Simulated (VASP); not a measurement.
Input of a VASP 6.6.1 run:

Contents of INCAR:

```
  PREC = Accurate
  ENCUT = 600
  EDIFF = 1E-6
  ISMEAR = 0
  SIGMA = 0.02
  LREAL = F
  LASPH = T
  NELM = 120
  ALGO = Normal
  ISIF = 2
  LWAVE = F
  LCHARG = F
  GGA = PS
  NBANDS = 35
  GGA_COMPAT = F
```

The input KPOINTS:

```
regular mesh
0
Gamma
  4 4 6
```

The input POSCAR:

```
ZnF2
1.0
    4.7186673868      0.0000000000      0.0000000000
    0.0000000000      4.7186673868      0.0000000000
    0.0000000000      0.0000000000      3.1290455592
Zn F
2 4
Direct
    0.0000000000      0.0000000000      0.0000000000
    0.5000000000      0.5000000000      0.5000000000
    0.3038666096      0.3038666096      0.0000000000
    0.1961333904      0.8038666096      0.5000000000
    0.6961333904      0.6961333904      0.0000000000
    0.8038666096      0.1961333904      0.5000000000
```

Potentials or basis: VASP PAW PBE potentials, release 64 (Zn, F).

The run is started by

```console
$ cat potpaw_PBE.64/Zn/POTCAR potpaw_PBE.64/F/POTCAR > POTCAR
$ mpirun -np 1 vasp_std > vasp.out
```

Problem. What does it give for the largest force?

Solution. 0.015 eV/Å.

Problem. Estimate the pressure.

Solution. 0.5 GPa.

Problem. What does it give for the band gap on the k mesh?

Solution. 3.37 eV.

Forces in eV/Å, atoms in the order of the input:
```
Zn   0.000  0.000  0.000
Zn   0.000  0.000  0.000
F   -0.010 -0.010  0.000
F    0.010 -0.010  0.000
F    0.010  0.010  0.000
F   -0.010  0.010  0.000
```

Caveat: the PAW data sets were made with another functional, which shifts forces and pressure a little.

Time and hardware: the PBEsol single point behind this (6 atoms in its input) took 72 s of wall time on one MPI rank of Intel Xeon Platinum 8259CL (Skylake/Cascade Lake). The host was shared with other jobs.
